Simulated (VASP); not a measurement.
Input of a VASP 6.6.1 run:

File INCAR:

```
PREC = Accurate ; ENCUT = 500
EDIFF = 1E-6 ; ISMEAR = -1
SIGMA = 0.02 ; LREAL = False
LASPH = True ; NELM = 120
ALGO = Normal ; ISIF = 2
LWAVE = False ; LCHARG = False
GGA = PS ; NBANDS = 12
GGA_COMPAT = False
```

File KPOINTS:

```
regular mesh
0
Gamma
  9 9 9
```

The input POSCAR:

```
In
1.0
   -1.5745485065      1.5745485065      2.5745343356
    1.5745485065     -1.5745485065      2.5745343356
    1.5745485065      1.5745485065     -2.5745343356
In
1
Direct
    0.0000000000      0.0000000000      0.0000000000
```

Potentials or basis: VASP PAW PBE potentials, release 64 (In_d).

The run is started by

```sh
$ cat potpaw_PBE.64/In_d/POTCAR > POTCAR
$ mpirun -np 1 vasp_std > vasp.out
```

Predict the pressure.

0.0 GPa.

Predict the band gap on the k mesh.

zero (an odd number of electrons rules out a gap without spin polarisation).

Caveat: the PAW data sets were made with another functional, which shifts forces and pressure a little; spin-orbit coupling is left out, which moves the levels of the heavy elements.

Run time: a run of the PBEsol single point behind this took 14 s (wall time) on one MPI rank of Intel Xeon 8481C. The host was shared with other jobs.
